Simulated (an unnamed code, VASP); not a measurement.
Two plane-wave programs on CaO

```xyz
2
Lattice="0.0000 2.3557 2.3557 2.3557 0.0000 2.3557 2.3557 2.3557 0.0000" Properties=species:S:1:pos:R:3 pbc="T T T"
Ca    0.0000    0.0000    0.0000
O     2.3557    2.3557    2.3557
```

Alike in both runs: functional LDA; k mesh 8 × 8 × 8; occupations gaussian, width 0.1 eV; no spin polarisation.

The unnamed code relaxed the structure, and its values are those at the end. VASP's run is a single point on that final structure, the one shown.

|  | VASP | unnamed code |
| --- | --- | --- |
| version | VASP 6.6.1 | unnamed code |
| potentials or method | VASP PAW LDA potentials, release 64 (Ca_sv, O), cutoff 600 eV | scalar-relativistic, plane waves, PAW |
| valence electrons in the cell | 16 | 16 |

```tsv
	VASP	unnamed code	unnamed code less VASP
gap on the k mesh at the Fermi level (eV)	3.42	3.45	+0.028
least direct gap on the mesh (eV)	3.78	3.81	+0.029
pressure (GPa)	0.6	-0.3	-0.89
```

LDA's correlation is that of Perdew and Zunger in VASP and of Perdew and Wang (1992) in the unnamed code.

Cost of the runs:

|  | unnamed code | VASP |
| --- | --- | --- |
| wall time | 1.1 s | not given |
| run on | 4 threads | 1 core |
| processor | AMD EPYC 7R43 (Zen 3) | Intel Xeon 8259CL |
| launch command | `dft run input.yaml --threads 4 --pin off --max-ram 10240MiB --backend cpu --events-out ev --progress --plain --runs-dir out` | `mpirun -np 1 vasp_std > vasp.out` |

Each time is that of a single run on a host shared with other jobs, which can slow it. The unnamed code's time covers its whole relaxation, of 5 steps. The unnamed code was a development build.
